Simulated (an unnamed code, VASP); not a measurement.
**One calculation of WS2, two programs**

```
CELL_PARAMETERS angstrom
3.12672 0.00000 0.00000
-1.56336 2.70782 0.00000
0.00000 0.00000 35.06817
ATOMIC_POSITIONS crystal
W 0.66667 0.33333 0.41331
W 0.66667 0.33333 0.75996
W 0.33333 0.66667 0.24004
W 0.33333 0.66667 0.58669
S 0.66667 0.33333 0.19555
S 0.66667 0.33333 0.54214
S 0.33333 0.66667 0.36876
S 0.33333 0.66667 0.71541
S 0.66667 0.33333 0.28459
S 0.66667 0.33333 0.63124
S 0.33333 0.66667 0.45786
S 0.33333 0.66667 0.80445
```

Alike in both runs: functional LDA; k mesh 12 × 12 × 1; occupations gaussian, width 0.02 eV; no spin polarisation.

The unnamed code relaxed the structure, and its values are those at the end. VASP's run is a single point on that final structure, the one shown.

```csv
,VASP,unnamed code
version,VASP 6.6.1,unnamed code
potentials or method,"VASP PAW LDA potentials, release 64 (W_sv, S)","scalar-relativistic, plane waves, PAW"
plane-wave cutoff (eV),500,420
valence electrons in the cell,104,104
```

VASP gave:

* gap on the k mesh at the Fermi level (eV): 1.01
* least direct gap on the mesh (eV): 1.91
* rms of the force components (eV/Å): 0.021

Q: What did the unnamed code give for the same quantities?

A: gap on the k mesh at the Fermi level (eV): 1.00; least direct gap on the mesh (eV): 1.90; rms of the force components (eV/Å): 0.000.

The unnamed code warns that its potentials were made for another functional, while VASP's fit it. LDA's correlation is that of Perdew and Zunger in VASP and of Perdew and Wang (1992) in the unnamed code.

Neither program's run includes spin-orbit coupling.

Cost of the runs:

|  | unnamed code | VASP |
| --- | --- | --- |
| wall time | 41 s | not given |
| run on | 8 threads | 1 core |
| processor | Intel Xeon 6975P-C (Granite Rapids) | virtual AMD Turin |
| launch command | `dft run input.yaml --threads 8 --pin off --max-ram 22528MiB --backend cpu --events-out ev --progress --plain --runs-dir out` | `mpirun -np 1 vasp_std > vasp.out` |

Each run was timed once on a shared host, so it is rough. The unnamed code's time covers its whole relaxation, of 18 steps. The unnamed code was a development build. These times show the scale of the cost.
